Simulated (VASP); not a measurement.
Input of a VASP 6.6.1 run:

File POSCAR:

```
TePtS
1.0
    3.7733890957      0.0000000000      0.0000000000
   -1.8866945479      3.2678508152      0.0000000000
    0.0000000000      0.0000000000     30.1057745008
Pt S Te
1 1 1
Direct
    0.0000000000      0.0000000000      0.3015163018
    0.3333333333      0.6666666667      0.3415035443
    0.6666666667      0.3333333333      0.2538180678
```

Contents of INCAR.step1:

```
PREC = Accurate ; ENCUT = 520
EDIFF = 1E-5 ; ISMEAR = 0
SIGMA = 0.01 ; LREAL = False
LASPH = True ; NELM = 80
ALGO = Normal ; ISIF = 2
LWAVE = True ; LCHARG = False
LDIPOL = True ; IDIPOL = 3
DIPOL = 0.5 0.5 0.299 ; GGA = PE
NBANDS = 18
```

INCAR.step2

```
PREC = Accurate ; ENCUT = 520
EDIFF = 1E-6 ; ISMEAR = 0
SIGMA = 0.01 ; LREAL = False
LASPH = True ; NELM = 80
ALGO = Normal ; ISIF = 2
LWAVE = False ; LCHARG = False
LDIPOL = True ; IDIPOL = 3
DIPOL = 0.5 0.5 0.299 ; GGA = PE
LHFCALC = True ; HFSCREEN = 0.2079
PRECFOCK = Normal ; ISTART = 1
NBANDS = 18
```

File KPOINTS:

```
regular mesh
0
Gamma
  6 6 1
```

Potentials or basis: VASP PAW PBE potentials, release 64 (Pt, S, Te).

Launch:

```bash
$ cat potpaw_PBE.64/Pt/POTCAR potpaw_PBE.64/S/POTCAR potpaw_PBE.64/Te/POTCAR > POTCAR
$ cp INCAR.step1 INCAR
$ mpirun -np 1 vasp_std > vasp.out
$ cp INCAR.step2 INCAR
$ mpirun -np 1 vasp_std > vasp.out
```

(1) Estimate the band gap on the k mesh.

(2) Predict the largest force.

Results:

(1) 1.48 eV (least direct gap 2.16 eV).

(2) 0.357 eV/Å.

Caveat: the PAW data sets were made with another functional, which shifts forces and pressure a little; spin-orbit coupling is left out, which moves the levels of the heavy elements.

Timing: the HSE06 single point behind this (3 atoms in its input) needed 52 min (wall time) on one MPI rank of Intel Xeon 8259CL. The host was shared with other jobs, which can slow a run.
